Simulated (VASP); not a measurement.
# AlPt (Pm-3m) in VASP: notebook

AlPt is run at these levels: LDA; tasks: single point.

All numbers are computed with VASP 6.6.1; they aren't measurements. Logs are shortened: lines on timing, memory, paths and dates and some standing lists are left out, and cuts for length are marked.

### Step 1. The cell of the first run

It takes space group Pm-3m (No. 221, cubic). The conventional cell has a = 3.092 Å, b = 3.092 Å, c = 3.092 Å, α = 90.00°, β = 90.00°, γ = 90.00°. Within 3.5 Å of Al (site symmetry m-3m) lie 8 Pt at 2.68 Å and 6 Al at 3.09 Å. Pt (site symmetry m-3m) has 8 Al at 2.68 Å and 6 Pt at 3.09 Å within 3.5 Å.

### Step 2. Single point, LDA

Contents of INCAR:

```
ALGO = Normal
EDIFF = 1E-6
ENCUT = 500
GGA = CA
GGA_COMPAT = F
ISIF = 2
ISMEAR = -1
LASPH = T
LCHARG = F
LREAL = F
LWAVE = F
NBANDS = 36
NELM = 120
PREC = Accurate
SIGMA = 0.0816
```

Contents of KPOINTS:

```
k-points
0
Gamma
  6 6 6
```

Contents of POSCAR:

```
AlPt
1.0
   -3.0915460000      3.0915460000      3.0915460000
    3.0915460000     -3.0915460000      3.0915460000
    3.0915460000      3.0915460000     -3.0915460000
Al Pt
4 4
Direct
    0.0000000000      0.0000000000      0.0000000000
    0.5000000000      0.5000000000      0.0000000000
    0.5000000000      0.0000000000      0.5000000000
    0.0000000000      0.5000000000      0.5000000000
    0.5000000000      0.0000000000      0.0000000000
    0.0000000000      0.5000000000      0.0000000000
    0.0000000000      0.0000000000      0.5000000000
    0.5000000000      0.5000000000      0.5000000000
```

Potentials or basis: VASP PAW LDA potentials, release 64 (Al, Pt).

The run is started by

```bash
$ cat potpaw_LDA.64/Al/POTCAR potpaw_LDA.64/Pt/POTCAR > POTCAR
$ mpirun -np 1 vasp_std > vasp.out
```

OUTCAR:

```text
EDIFF = 1E-6
   ENCUT = 500
   GGA = CA
   ISIF = 2
   ISMEAR = -1
   LASPH = T
   LREAL = F
   NELM = 120
   PREC = Accurate

 ion  position               nearest neighbor table
   1  0.000  0.000  0.000-   5 2.68   6 2.68   7 2.68   8 2.68   7 2.68   6 2.68   5 2.68   8 2.68
                             4 3.09   4 3.09   2 3.09   3 3.09   2 3.09   3 3.09
   2  0.500  0.500  0.000-   5 2.68   6 2.68   7 2.68   8 2.68   8 2.68   5 2.68   6 2.68   7 2.68
                             4 3.09   3 3.09   1 3.09   4 3.09   1 3.09   3 3.09
   3  0.500  0.000  0.500-   5 2.68   6 2.68   7 2.68   8 2.68   5 2.68   8 2.68   7 2.68   6 2.68
                             4 3.09   2 3.09   1 3.09   1 3.09   4 3.09   2 3.09
   4  0.000  0.500  0.500-   5 2.68   6 2.68   7 2.68   8 2.68   6 2.68   7 2.68   8 2.68   5 2.68
                             3 3.09   1 3.09   1 3.09   2 3.09   3 3.09   2 3.09
   5  0.500  0.000  0.000-   1 2.68   2 2.68   3 2.68   4 2.68   3 2.68   2 2.68   1 2.68   4 2.68
                             7 3.09   8 3.09   8 3.09   7 3.09   6 3.09   6 3.09
   6  0.000  0.500  0.000-   1 2.68   2 2.68   3 2.68   4 2.68   4 2.68   1 2.68   2 2.68   3 2.68
                             7 3.09   7 3.09   8 3.09   8 3.09   5 3.09   5 3.09
   7  0.000  0.000  0.500-   1 2.68   2 2.68   3 2.68   4 2.68   1 2.68   4 2.68   3 2.68   2 2.68
                             6 3.09   6 3.09   8 3.09   5 3.09   8 3.09   5 3.09
   8  0.500  0.500  0.500-   1 2.68   2 2.68   3 2.68   4 2.68   2 2.68   3 2.68   4 2.68   1 2.68
                             6 3.09   5 3.09   7 3.09   6 3.09   7 3.09   5 3.09

  LATTYP: Found a body centered cubic cell.
 ALAT       =     6.1830920000

  Lattice vectors:

 A1 = (  -3.0915460000,   3.0915460000,   3.0915460000)
 A2 = (   3.0915460000,  -3.0915460000,   3.0915460000)
 A3 = (   3.0915460000,   3.0915460000,  -3.0915460000)

Analysis of symmetry for initial positions (statically):
=====================================================================
 Subroutine PRICEL returns following result:

  LATTYP: Found a simple cubic cell.
 ALAT       =     3.0915460000

  Lattice vectors:

 A1 = (   0.0000000000,   3.0915460000,   0.0000000000)
 A2 = (   3.0915460000,   0.0000000000,   0.0000000000)
 A3 = (   0.0000000000,   0.0000000000,  -3.0915460000)

   4 primitive cells build up your supercell.

 Routine SETGRP: Setting up the symmetry group for a
 body centered cubic supercell.

 Subroutine GETGRP returns: Found 48 space group operations
 (whereof 48 operations were pure point group operations)
 out of a pool of 48 trial point group operations.

The static configuration has the point symmetry O_h .

Analysis of symmetry for dynamics (positions and initial velocities):
=====================================================================
 Subroutine PRICEL returns following result:

  LATTYP: Found a simple cubic cell.
 ALAT       =     3.0915460000

  Lattice vectors:

 A1 = (   0.0000000000,   3.0915460000,   0.0000000000)
 A2 = (   3.0915460000,   0.0000000000,   0.0000000000)
 A3 = (   0.0000000000,   0.0000000000,  -3.0915460000)

   4 primitive cells build up your supercell.

 Routine SETGRP: Setting up the symmetry group for a
 body centered cubic supercell.

 Subroutine GETGRP returns: Found 48 space group operations
 (whereof 48 operations were pure point group operations)
 out of a pool of 48 trial point group operations.

The dynamic configuration has the point symmetry O_h .

 Subroutine INISYM returns: Found 48 space group operations
 (whereof 48 operations are pure point group operations),
 and found     4 'primitive' translations

----------------------------------------------------------------------------------------

                                     Primitive cell

  volume of cell :      29.5479

  direct lattice vectors                    reciprocal lattice vectors
     0.000000000  3.091546000  0.000000000     0.000000000  0.323462759  0.000000000
     3.091546000  0.000000000  0.000000000     0.323462759  0.000000000  0.000000000
     0.000000000  0.000000000 -3.091546000     0.000000000  0.000000000 -0.323462759

  length of vectors
     3.091546000  3.091546000  3.091546000     0.323462759  0.323462759  0.323462759

  position of ions in fractional coordinates (direct lattice)
     0.000000000  0.000000000  0.000000000
     0.500000000  0.500000000  0.500000000

  ion indices of the primitive-cell ions
   primitive index   ion index
                 1           1
                 2           5

----------------------------------------------------------------------------------------

 KPOINTS: k-points

Automatic generation of k-mesh.
 Grid dimensions read from file:
 generate k-points for:    6    6    6

 Generating k-lattice:

  Cartesian coordinates                     Fractional coordinates (reciprocal lattice)
     0.000000000  0.026955230  0.026955230     0.166666667  0.000000000  0.000000000
     0.026955230  0.000000000  0.026955230     0.000000000  0.166666667  0.000000000
     0.026955230  0.026955230  0.000000000     0.000000000  0.000000000  0.166666667

  Length of vectors
     0.038120452  0.038120452  0.038120452

  Shift w.r.t. Gamma in fractional coordinates (k-lattice)
     0.000000000  0.000000000  0.000000000

 Subroutine IBZKPT returns following result:
 ===========================================

 Found     16 irreducible k-points:

 Following reciprocal coordinates:
            Coordinates               Weight
  0.000000  0.000000  0.000000      1.000000
  0.166667  0.000000  0.000000     12.000000
  0.333333  0.000000  0.000000     12.000000
  0.500000  0.000000  0.000000      6.000000
  0.166667  0.166667  0.000000     24.000000
  0.333333  0.166667  0.000000     48.000000
[... 8 lines left out ...]
  0.500000  0.500000  0.333333     12.000000
  0.500000  0.500000  0.500000      1.000000
   k-points           NKPTS =     16   k-points in BZ     NKDIM =     16   number of bands    NBANDS=     36
   number of dos      NEDOS =    301   number of ions     NIONS =      8
   total plane-waves  NPLWV =  64000
   dimension x,y,z NGX =    40 NGY =   40 NGZ =   40
   dimension x,y,z NGXF=    80 NGYF=   80 NGZF=   80
   ions per type =               4   4
   NGX,Y,Z   is equivalent  to a cutoff of  12.42, 12.42, 12.42 a.u.
   NGXF,Y,Z  is equivalent  to a cutoff of  24.84, 24.84, 24.84 a.u.
 SYSTEM =  unknown system
   PREC   = accura    normal or accurate (medium, high low for compatibility)
   ISTART =      0    job   : 0-new  1-cont  2-samecut
   ICHARG =      2    charge: 1-file 2-atom 10-const
   ISPIN  =      1    spin polarized calculation?
   LNONCOLLINEAR =      F non collinear calculations
   LSORBIT =      F    spin-orbit coupling
   LASPH  =      T    aspherical Exc in radial PAW
   ENCUT  =  500.0 eV  36.75 Ry    6.06 a.u.   9.76  9.76  9.76*2*pi/ulx,y,z
   NELM   =    120;   NELMIN=  2; NELMDL= -5     # of ELM steps
   EDIFF  = 0.1E-05   stopping-criterion for ELM
   LREAL  =      F    real-space projection
   EDIFFG = 0.1E-04   stopping-criterion for IOM
   NSW    =      0    number of steps for IOM
   IBRION =     -1    ionic relax: 0-MD 1-quasi-New 2-CG
   NFREE  =      0    steps in history (QN), initial steepest desc. (CG)
   ISIF   =      2    stress and relaxation
   ISYM   =      2    0-nonsym 1-usesym 2-fastsym
   POTIM  = 0.5000    time-step for ionic-motion
   TEBEG  =    0.0;   TEEND  =   0.0 temperature during run
   PSTRESS=    0.0 pullay stress
   NELECT =      52.0000    total number of electrons
   NUPDOWN=      -1.0000    fix difference up-down
   EMIN   =  10.00;   EMAX   =-10.00  energy-range for DOS
   EFERMI =   0.00;   METHOD = LEGACY
   ISMEAR =    -1;   SIGMA  =   0.08  broadening in eV -4-tet -1-fermi 0-gaus
   EFERMI_NEDOS =   21; number of points for ismear=-14 and -15
   IALGO  =     38    algorithm
   IMIX   =      4    mixing-type and parameters
     AMIX     =   0.40;   BMIX     =  1.00
     AMIX_MAG =   1.60;   BMIX_MAG =  1.00
  volume/ion in A,a.u.               =      14.77        99.70
  Fermi-wavevector in a.u.,A,eV,Ry     =   1.245127  2.352948 21.093665  1.550341
  Thomas-Fermi vector in A             =   2.379363
   LORBIT       =      0    0 simple, 1 ext, 2 COOP (PROOUT), +10 PAW based schemes
   GGA     = CA    functional components
   LHFCALC =     F    Hartree Fock is set to
   AEXX    =    0.0000 exact exchange contribution
   IVDW    =     0    specifies the selected vdW correction
   LEPSILON=     F    determine dielectric tensor
   LRPA    =     F    only Hartree local field effects (RPA)
 non-spin polarized calculation
  energy-cutoff  :      500.00
  volume of cell :      118.19
 maximum number of plane-waves:      3043
   NGX = 19   NGY = 19   NGZ = 19

 number of electron      52.0000008 magnetization

 Free energy of the ion-electron system (eV)
  ---------------------------------------------------
  ext. energy  EPLUGINS =         0.00000000
  ---------------------------------------------------
  free energy    TOTEN  =       -54.30636735 eV

  energy without entropy =      -54.26693970  energy(sigma->0) =      -54.28665352

 E-fermi :  10.5181     XC(G=0): -12.2810

 val. band max:       10.4531524990   @ k =   0.5000   0.5000   0.1667
 cond. band min:      10.6138136997   @ k =   0.3333   0.0000   0.0000
 fundamental gap:      0.1606612007
 Fermi energy:        10.5180539633

 k-point     1 :       0.0000    0.0000    0.0000
  band No.  band energies     occupation
      1      -0.9504      2.00000
      2       2.9580      2.00000
      3       2.9580      2.00000
      4       2.9580      2.00000
      5       4.9940      2.00000
      6       4.9940      2.00000
[... 28 lines left out ...]
     35      14.3944      0.00000
     36      14.3944      0.00000

 k-point     2 :       0.1667    0.0000    0.0000
  band No.  band energies     occupation
      1      -0.6973      2.00000
      2       2.9899      2.00000
      3       3.0617      2.00000
      4       3.0617      2.00000
      5       4.6970      2.00000
      6       4.9996      2.00000
[... 538 lines left out ...]
 k-point    16 :       0.5000    0.5000    0.5000
  band No.  band energies     occupation
      1       2.4887      2.00000
      2       2.4887      2.00000
      3       2.4887      2.00000
      4       3.5700      2.00000
      5       3.5700      2.00000
      6       3.5700      2.00000
[... 28 lines left out ...]
     35      16.7769      0.00000
     36      16.7769      0.00000

------------------------ aborting loop because EDIFF is reached ----------------------------------------

  FORCE on cell =-STRESS in cart. coord.  units (eV):
  Direction    XX          YY          ZZ          XY          YZ          ZX
  --------------------------------------------------------------------------------------
  -------------------------------------------------------------------------------------
  Total       -6.8814826     -6.8814826     -6.8814826     -0.0000000     -0.0000000      0.0000000
  in kB      -93.2836365    -93.2836365    -93.2836365     -0.0000000     -0.0000000      0.0000000
  external PRESSURE =     -93.2836365 kB  Pullay stress =       0.0000000 kB

 VOLUME and BASIS-vectors are now :
 -----------------------------------------------------------------------------
  energy-cutoff  :      500.00
  volume of cell :      118.19
      direct lattice vectors                 reciprocal lattice vectors
    -3.091546000  3.091546000  3.091546000     0.000000000  0.161731380  0.161731380
     3.091546000 -3.091546000  3.091546000     0.161731380  0.000000000  0.161731380
     3.091546000  3.091546000 -3.091546000     0.161731380  0.161731380  0.000000000

 POSITION                                       TOTAL-FORCE (eV/Angst)
 -----------------------------------------------------------------------------------
      0.00000      0.00000      0.00000         0.000000      0.000000     -0.000000
      0.00000      0.00000      3.09155         0.000000     -0.000000     -0.000000
      0.00000      3.09155      0.00000         0.000000      0.000000      0.000000
      3.09155      0.00000      0.00000        -0.000000     -0.000000     -0.000000
     -1.54577      1.54577      1.54577        -0.000000      0.000000     -0.000000
      1.54577     -1.54577      1.54577        -0.000000     -0.000000      0.000000
      1.54577      1.54577     -1.54577        -0.000000     -0.000000      0.000000
      1.54577      1.54577      1.54577         0.000000      0.000000     -0.000000
 -----------------------------------------------------------------------------------
    total drift:                                0.000000     -0.000000      0.000000

  FREE ENERGIE OF THE ION-ELECTRON SYSTEM (eV)
  ---------------------------------------------------
  free  energy   TOTEN  =       -54.3063673485 eV

  energy  without entropy=      -54.2669396979  energy(sigma->0) =      -54.28665352
```

Run time: 2 min. Hardware: 1 thread of Intel Xeon (Emerald Rapids), shared host; peak memory 0.22 GiB.

Results:

```yaml
Free_energy: -54.3064 eV
Pressure: -9.3 GPa
Band_gap_on_the_k_mesh: zero (bands 26 and 27 overlap by 2.82 eV)
```

Levels at points of the mesh, in eV from the Fermi level:
```
           k point  band 22  band 23  band 24  band 25  band 26  band 27  band 28  band 29  band 30  band 31
(0.00, 0.00, 0.00)    -2.58    -2.58    -2.58    -1.35    -1.35    -1.35     1.02     1.02     1.02     3.37
(0.50, 0.00, 0.00)    -3.14    -1.63    -1.63    -0.69    -0.69     1.19     1.19     2.15     2.15     4.20
(0.50, 0.50, 0.50)    -1.27    -1.27    -0.86    -0.86    -0.86     0.55     1.88     1.88     1.88     4.81
```

Caveat: the cell stands under tension; spin-orbit coupling is left out, which moves the levels of the heavy elements.

### Step 3. Single point, LDA

Contents of INCAR:

```
SYSTEM = AlPt
ALGO = Normal
EDIFF = 1E-6
ENCUT = 500
GGA = CA
GGA_COMPAT = .False.
ISIF = 2
ISMEAR = -1
LASPH = .True.
LCHARG = .True.
LELF = .True.
LREAL = .False.
LVHAR = .True.
LWAVE = .False.
NBANDS = 36
NELM = 120
PREC = Accurate
SIGMA = 0.0816
```

Contents of KPOINTS:

```
k-points
0
Gamma
  6 6 6
  0 0 0
```

POSCAR is that of step 2.

Potentials or basis: VASP PAW LDA potentials, release 64 (Al, Pt).

The run is started by

```bash
$ cat potpaw_LDA.64/Al/POTCAR potpaw_LDA.64/Pt/POTCAR > POTCAR
$ mpirun -np 1 vasp_std > vasp.out
```

OUTCAR:

```text
SYSTEM = AlPt
   EDIFF = 1E-6
   ENCUT = 500
   GGA = CA
   ISIF = 2
   ISMEAR = -1
   LASPH = .True.
   LREAL = .False.
   NELM = 120
   PREC = Accurate

 ion  position               nearest neighbor table
   1  0.000  0.000  0.000-   5 2.68   6 2.68   7 2.68   8 2.68   7 2.68   6 2.68   5 2.68   8 2.68
                             4 3.09   4 3.09   2 3.09   3 3.09   2 3.09   3 3.09
   2  0.500  0.500  0.000-   5 2.68   6 2.68   7 2.68   8 2.68   8 2.68   5 2.68   6 2.68   7 2.68
                             4 3.09   3 3.09   1 3.09   4 3.09   1 3.09   3 3.09
   3  0.500  0.000  0.500-   5 2.68   6 2.68   7 2.68   8 2.68   5 2.68   8 2.68   7 2.68   6 2.68
                             4 3.09   2 3.09   1 3.09   1 3.09   4 3.09   2 3.09
   4  0.000  0.500  0.500-   5 2.68   6 2.68   7 2.68   8 2.68   6 2.68   7 2.68   8 2.68   5 2.68
                             3 3.09   1 3.09   1 3.09   2 3.09   3 3.09   2 3.09
   5  0.500  0.000  0.000-   1 2.68   2 2.68   3 2.68   4 2.68   3 2.68   2 2.68   1 2.68   4 2.68
                             7 3.09   8 3.09   8 3.09   7 3.09   6 3.09   6 3.09
   6  0.000  0.500  0.000-   1 2.68   2 2.68   3 2.68   4 2.68   4 2.68   1 2.68   2 2.68   3 2.68
                             7 3.09   7 3.09   8 3.09   8 3.09   5 3.09   5 3.09
[... 211 lines left out ...]
      5       4.9940      2.00000
      6       4.9940      2.00000
[... 613 lines left out ...]
     35      16.7769      0.00000
     36      16.7769      0.00000

------------------------ aborting loop because EDIFF is reached ----------------------------------------

  FORCE on cell =-STRESS in cart. coord.  units (eV):
  Direction    XX          YY          ZZ          XY          YZ          ZX
  --------------------------------------------------------------------------------------
  -------------------------------------------------------------------------------------
  Total       -6.8814826     -6.8814826     -6.8814826     -0.0000000     -0.0000000      0.0000000
  in kB      -93.2836365    -93.2836365    -93.2836365     -0.0000000     -0.0000000      0.0000000
  external PRESSURE =     -93.2836365 kB  Pullay stress =       0.0000000 kB

 VOLUME and BASIS-vectors are now :
 -----------------------------------------------------------------------------
  energy-cutoff  :      500.00
  volume of cell :      118.19
      direct lattice vectors                 reciprocal lattice vectors
    -3.091546000  3.091546000  3.091546000     0.000000000  0.161731380  0.161731380
     3.091546000 -3.091546000  3.091546000     0.161731380  0.000000000  0.161731380
     3.091546000  3.091546000 -3.091546000     0.161731380  0.161731380  0.000000000

 POSITION                                       TOTAL-FORCE (eV/Angst)
 -----------------------------------------------------------------------------------
      0.00000      0.00000      0.00000         0.000000      0.000000     -0.000000
      0.00000      0.00000      3.09155         0.000000     -0.000000     -0.000000
      0.00000      3.09155      0.00000         0.000000      0.000000      0.000000
      3.09155      0.00000      0.00000        -0.000000     -0.000000     -0.000000
     -1.54577      1.54577      1.54577        -0.000000      0.000000     -0.000000
      1.54577     -1.54577      1.54577        -0.000000     -0.000000      0.000000
      1.54577      1.54577     -1.54577        -0.000000     -0.000000      0.000000
      1.54577      1.54577      1.54577         0.000000      0.000000     -0.000000
 -----------------------------------------------------------------------------------
    total drift:                                0.000000     -0.000000      0.000000

  FREE ENERGIE OF THE ION-ELECTRON SYSTEM (eV)
  ---------------------------------------------------
  free  energy   TOTEN  =       -54.3063673485 eV

  energy  without entropy=      -54.2669396979  energy(sigma->0) =      -54.28665352
```

OSZICAR:

```text
N       E                     dE             d eps       ncg     rms          rms(c)
DAV:   1     0.232265295217E+03    0.23227E+03   -0.23029E+04  1160   0.126E+03
DAV:   2    -0.440520663194E+02   -0.27632E+03   -0.25994E+03  1292   0.257E+02
DAV:   3    -0.562811946889E+02   -0.12229E+02   -0.11795E+02  1404   0.468E+01
DAV:   4    -0.564368503186E+02   -0.15566E+00   -0.15539E+00  1308   0.559E+00
DAV:   5    -0.564382505502E+02   -0.14002E-02   -0.13999E-02  1332   0.583E-01    0.204E+01
DAV:   6    -0.546107524351E+02    0.18275E+01   -0.69008E+00  1272   0.154E+01    0.771E+00
DAV:   7    -0.543878803232E+02    0.22287E+00   -0.31780E-01  1264   0.308E+00    0.457E+00
DAV:   8    -0.543069043640E+02    0.80976E-01   -0.89547E-02  1280   0.144E+00    0.562E-01
DAV:   9    -0.543064873460E+02    0.41702E-03   -0.27590E-03  1288   0.280E-01    0.196E-01
DAV:  10    -0.543063696968E+02    0.11765E-03   -0.57679E-04  1292   0.150E-01    0.322E-02
DAV:  11    -0.543063679811E+02    0.17157E-05   -0.99701E-06  1320   0.195E-02    0.887E-03
DAV:  12    -0.543063673485E+02    0.63256E-06   -0.87757E-07   728   0.442E-03
   1 F= -.54306367E+02 E0= -.54286654E+02  d E =-.394277E-01
```

stdout:

```text
POSCAR found type information on POSCAR AlPt
 POSCAR found :  2 types and       8 ions
 scaLAPACK will be used
 LDA part: xc-table for (Slater(with rela. corr.)+CA(PZ))
 , standard interpolation
 POSCAR, INCAR and KPOINTS ok, starting setup
 FFT: planning ... GRIDC
 FFT: planning ... GRID_SOFT
 FFT: planning ... GRID
 WAVECAR not read
 entering main loop
```

It took 92 s on 1 thread of Intel Xeon (Emerald Rapids), shared host; peak memory 0.22 GiB.

Results:

- Free energy: -54.3064 eV
- Pressure: -9.3 GPa
- Band gap on the k mesh: zero (bands 26 and 27 overlap by 2.82 eV)

Caveat: the cell stands under tension; spin-orbit coupling is left out, which moves the levels of the heavy elements.

The gap in the log of VASP goes by the Fermi energy; the results here count the filled bands.